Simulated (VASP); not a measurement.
A run of VASP 6.6.1 is set up as follows.

Contents of INCAR:

```
SYSTEM = IrS
PREC     = Accurate       ! precision mode
ENCUT    = 500            ! plane-wave cutoff, eV
EDIFF    = 1E-7           ! SCF threshold, eV
ISMEAR   = -1             ! smearing method
SIGMA    = 0.05           ! smearing width, eV
LREAL    = .False.        ! projectors in reciprocal space
LASPH    = .True.         ! aspherical terms in the spheres
NELM     = 120            ! most SCF steps
ALGO     = Normal         ! electronic algorithm
ISIF     = 3              ! what is computed and relaxed
LWAVE    = .False.        ! write WAVECAR
LCHARG   = .False.        ! write CHGCAR
GGA      = PS             ! functional
IBRION   = 2              ! ionic algorithm
NSW      = 60             ! ionic steps
EDIFFG   = -0.01          ! ionic threshold
PSTRESS  = 300.0        
GGA_COMPAT= .False.      
NELMIN   = 4
```

KPOINTS

```
Automatic mesh
0
Gamma
  9 9 9
  0 0 0
```

Contents of POSCAR:

```
IrS
1.0
    0.0000000000      2.6721059400      2.6721059400
    2.6721059400      0.0000000000      2.6721059400
    2.6721059400      2.6721059400      0.0000000000
Ir S
1 1
Direct
    0.0000000000      0.0000000000      0.0000000000
    0.5000000000      0.5000000000      0.5000000000
```

Potentials or basis: VASP PAW PBE potentials, release 64 (Ir, S).

Launch:

```bash
$ cat potpaw_PBE.64/Ir/POTCAR potpaw_PBE.64/S/POTCAR > POTCAR
$ mpirun -np 1 vasp_std > vasp.out
```

(1) What does it give for the relaxed cell?

(2) Predict the space group after relaxing (to 0.1 Å).

## Answers

(1) a = 3.334 Å, b = 3.334 Å, c = 3.334 Å, α = 60.00°, β = 60.00°, γ = 60.00°.

(2) Fm-3m (No. 225).

Caveat: the cell is relaxed towards a set pressure, so the run minimises the enthalpy, not the energy.

Run time: the PBEsol cell relaxation behind this (2 atoms in its input) took 69 s on one MPI rank of AMD EPYC 9R45 (Zen 5). The host was shared with other jobs, which can slow a run.
